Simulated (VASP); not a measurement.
Input of a VASP 6.6.1 run:

INCAR

```
PREC = Accurate
ENCUT = 500
EDIFF = 1E-7
ISMEAR = 0
SIGMA = 0.1
LREAL = False
LASPH = True
NELM = 120
ALGO = Normal
ISIF = 3
LWAVE = False
LCHARG = False
GGA = PS
IBRION = 2
NSW = 70
EDIFFG = -0.004
PSTRESS = 9.999999999999999e-06
GGA_COMPAT = False
NELMIN = 4
```

KPOINTS

```
regular mesh
0
Gamma
  10 10 10
```

POSCAR

```
InAs
1.0
    0.0000000000      3.0453321810      3.0453321810
    3.0453321810      0.0000000000      3.0453321810
    3.0453321810      3.0453321810      0.0000000000
In As
1 1
Direct
    0.0000000000      0.0000000000      0.0000000000
    0.2500000000      0.2500000000      0.2500000000
```

Potentials or basis: VASP PAW PBE potentials, release 64 (In_d, As).

The run is started by

```console
$ cat potpaw_PBE.64/In_d/POTCAR potpaw_PBE.64/As/POTCAR > POTCAR
$ mpirun -np 1 vasp_std > vasp.out
```

**Question.** What does it give for the band gap on the k mesh?

**Answer.** Zero (filled and empty bands touch).

Final structure:
```cif
data_structure
_symmetry_space_group_name_H-M 'P 1'
_symmetry_Int_Tables_number 1
_cell_length_a 4.3068
_cell_length_b 4.3068
_cell_length_c 4.3068
_cell_angle_alpha 60.000
_cell_angle_beta 60.000
_cell_angle_gamma 60.000
_cell_volume 56.49
loop_
_atom_site_label
_atom_site_type_symbol
_atom_site_fract_x
_atom_site_fract_y
_atom_site_fract_z
_atom_site_occupancy
In1 In 0.00000 0.00000 0.00000 1
As1 As 0.25000 0.25000 0.25000 1
```

Caveat: the relaxation stopped at its first step, so nothing moved; semilocal functionals underestimate gaps, and a narrow one can read as zero; spin-orbit coupling is left out, which moves the levels of the heavy elements.

Time and hardware: the PBEsol cell relaxation behind this (2 atoms in its input) needed 44 s on one MPI rank of Intel Xeon 8481C. The host was shared, so the time is rough.
